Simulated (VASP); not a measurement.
# TePb (I4/mmm) in VASP: a series of runs, part 2 of 2

VASP 6.6.1.

**4. Single point, r2SCAN (epitaxial xy strain +4.0%)**

Input file POSCAR:

```
TePb
1.0
    0.0000000000      3.3985503228      3.2524829414
    3.3985503228      0.0000000000      3.2524829414
    3.3985503228      3.3985503228      0.0000000000
Pb Te
1 1
Direct
    0.0000000000      0.0000000000      0.0000000000
    0.5000000000      0.5000000000      0.5000000000
```

Input file INCAR.step1:

```
PREC = Accurate
ENCUT = 550
ISMEAR = 0
SIGMA = 0.01
LREAL = False
LASPH = True
NELM = 120
NBANDS = 17
GGA = PE
ALGO = Normal
EDIFF = 1E-5
LWAVE = True
LCHARG = False
GGA_COMPAT = False
```

Input file INCAR.step2:

```
PREC = Accurate
ENCUT = 550
EDIFF = 1E-6
ISMEAR = 0
SIGMA = 0.01
LREAL = False
LASPH = True
NELM = 120
ALGO = Normal
ISIF = 2
LWAVE = False
LCHARG = False
METAGGA = R2SCAN
LMIXTAU = True
NBANDS = 17
ISTART = 1
GGA_COMPAT = False
```

Input file KPOINTS:

```
Automatic mesh
0
Gamma
  8 8 8
```

Potentials or basis: VASP PAW PBE potentials, release 64 (Pb_d, Te).

The run is started by

```bash
cat potpaw_PBE.64/Pb_d/POTCAR potpaw_PBE.64/Te/POTCAR > POTCAR
cp INCAR.step1 INCAR
mpirun -np 1 vasp_std > vasp.out
cp INCAR.step2 INCAR
mpirun -np 1 vasp_std > vasp.out
```

OUTCAR:

```text
PREC = Accurate
   ENCUT = 550
   EDIFF = 1E-6
   ISMEAR = 0
   LREAL = False
   LASPH = True
   NELM = 120
   ISIF = 2
   METAGGA = R2SCAN
   ISTART = 1

 ion  position               nearest neighbor table
   1  0.000  0.000  0.000-   2 3.25   2 3.25   2 3.40   2 3.40   2 3.40   2 3.40
   2  0.500  0.500  0.500-   1 3.25   1 3.25   1 3.40   1 3.40   1 3.40   1 3.40

  LATTYP: Found a body centered tetragonal cell.
 ALAT       =     4.8062759589
 C/A-ratio  =     1.3534316253

  Lattice vectors:

 A1 = (   0.0000000000,  -3.3985503228,  -3.2524829414)
 A2 = (   0.0000000000,   3.3985503228,  -3.2524829414)
 A3 = (   3.3985503228,   0.0000000000,   3.2524829414)

Analysis of symmetry for initial positions (statically):
=====================================================================
 Subroutine PRICEL returns:
 Original cell was already a primitive cell.

 Routine SETGRP: Setting up the symmetry group for a
 body centered tetragonal supercell.

 Subroutine GETGRP returns: Found 16 space group operations
 (whereof 16 operations were pure point group operations)
 out of a pool of 16 trial point group operations.

The static configuration has the point symmetry D_4h.
[... 160 lines left out ...]

 E-fermi :   4.3344     XC(G=0):  -9.3026

 val. band max:        4.2153627167   @ k =   0.5000   0.0000   0.0000
 cond. band min:       5.3475401006   @ k =   0.5000   0.0000   0.0000
 fundamental gap:      1.1321773839
 Fermi energy:         4.3343518870

 k-point     1 :       0.0000    0.0000    0.0000
  band No.  band energies     occupation
      1     -13.0728      2.00000
      2     -13.0694      2.00000
      3     -13.0503      2.00000
      4     -13.0503      2.00000
      5     -13.0501      2.00000
      6      -7.4759      2.00000
[... 457 lines left out ...]
      4     -13.0476      2.00000
      5     -13.0408      2.00000
      6      -6.6370      2.00000
[... 9 lines left out ...]
     16      13.2511      0.00000
     17      14.4956      0.00000

 [... further k-points ...]

------------------------ aborting loop because EDIFF is reached ----------------------------------------

  FORCE on cell =-STRESS in cart. coord.  units (eV):
  Direction    XX          YY          ZZ          XY          YZ          ZX
  --------------------------------------------------------------------------------------
  -------------------------------------------------------------------------------------
  Total       -1.7182928     -1.7182928     -0.0077305      0.0000000     -0.0000000     -0.0000000
  in kB      -36.6416748    -36.6416748     -0.1648494      0.0000000     -0.0000000     -0.0000000
  external PRESSURE =     -24.4827330 kB  Pullay stress =       0.0000000 kB

 VOLUME and BASIS-vectors are now :
 -----------------------------------------------------------------------------
  energy-cutoff  :      550.00
  volume of cell :       75.13
      direct lattice vectors                 reciprocal lattice vectors
     0.000000000  3.398550323  3.252482941    -0.147121553  0.147121553  0.153728708
     3.398550323  0.000000000  3.252482941     0.147121553 -0.147121553  0.153728708
     3.398550323  3.398550323  0.000000000     0.147121553  0.147121553 -0.153728708

 POSITION                                       TOTAL-FORCE (eV/Angst)
 -----------------------------------------------------------------------------------
      0.00000      0.00000      0.00000        -0.000000      0.000000      0.000000
      3.39855      3.39855      3.25248         0.000000     -0.000000     -0.000000
 -----------------------------------------------------------------------------------
    total drift:                                0.000000      0.000000      0.000000

  FREE ENERGIE OF THE ION-ELECTRON SYSTEM (eV)
  ---------------------------------------------------
  free  energy   TOTEN  =       -82.6354649500 eV

  energy  without entropy=      -82.6354649500  energy(sigma->0) =      -82.63546495
```

OUTCAR.step1:

```text
PREC = Accurate
   ENCUT = 550
   ISMEAR = 0
   LREAL = False
   LASPH = True
[... 702 lines left out ...]
      0.00000      0.00000      0.00000         0.000000      0.000000      0.000000
      3.39855      3.39855      3.25248        -0.000000      0.000000      0.000000
 -----------------------------------------------------------------------------------
    total drift:                                0.000000      0.000000      0.000000

  FREE ENERGIE OF THE ION-ELECTRON SYSTEM (eV)
  ---------------------------------------------------
  free  energy   TOTEN  =        -7.4714107295 eV

  energy  without entropy=       -7.4714107295  energy(sigma->0) =       -7.47141073
```

Wall time 3.4 min (1 thread of Intel Xeon 8259CL, shared host); peak memory 0.29 GiB.

Results:

| Item | Value |
| --- | --- |
| Free energy | -82.6355 eV |
| Pressure | -2.4 GPa |
| Band gap on the k mesh | 1.13 eV |

Stress tensor (GPa, compression positive):
```
-3.66  0.00  0.00
 0.00 -3.66  0.00
 0.00  0.00 -0.02
```

Caveat: the cell differs from its parent crystal (epitaxial xy strain +4.0%); the structure was generated, so it needn't be the stable form of TePb; the PAW data sets were made with another functional, which shifts forces and pressure a little; spin-orbit coupling is left out, which moves the levels of the heavy elements. A k mesh can miss the band edges.

**5. The runs side by side**

| level | cell | k mesh | cutoff (eV) | gap on the mesh (eV) | pressure (GPa) |
| --- | --- | --- | --- | --- | --- |
| PBE | a = 4.683, b = 4.683, c = 4.760 Å, angles 59.5, 59.5, 61.1°, 2 atoms | 4 × 4 × 4 | 500 | 0.85 | -1.3 |
| r2SCAN | a = 4.683, b = 4.683, c = 4.760 Å, angles 59.5, 59.5, 61.1°, 2 atoms | 8 × 8 × 8 | 550 | 1.14 | -2.0 |
| r2SCAN | a = 4.704, b = 4.704, c = 4.806 Å, angles 59.3, 59.3, 61.4°, 2 atoms | 8 × 8 × 8 | 550 | 1.13 | -2.4 |

Alike in all rows: task single point; potentials or basis VASP PAW PBE potentials, release 64 (Pb_d, Te); no spin polarisation; smearing gaussian 0.01 eV.

Caveats: the structure was generated, so it needn't be the stable form of TePb; spin-orbit coupling is left out, which moves the levels of the heavy elements; the PAW data sets were made with another functional, which shifts forces and pressure a little (at least some runs).

Absolute energies hang on the potentials; compare differences alone.
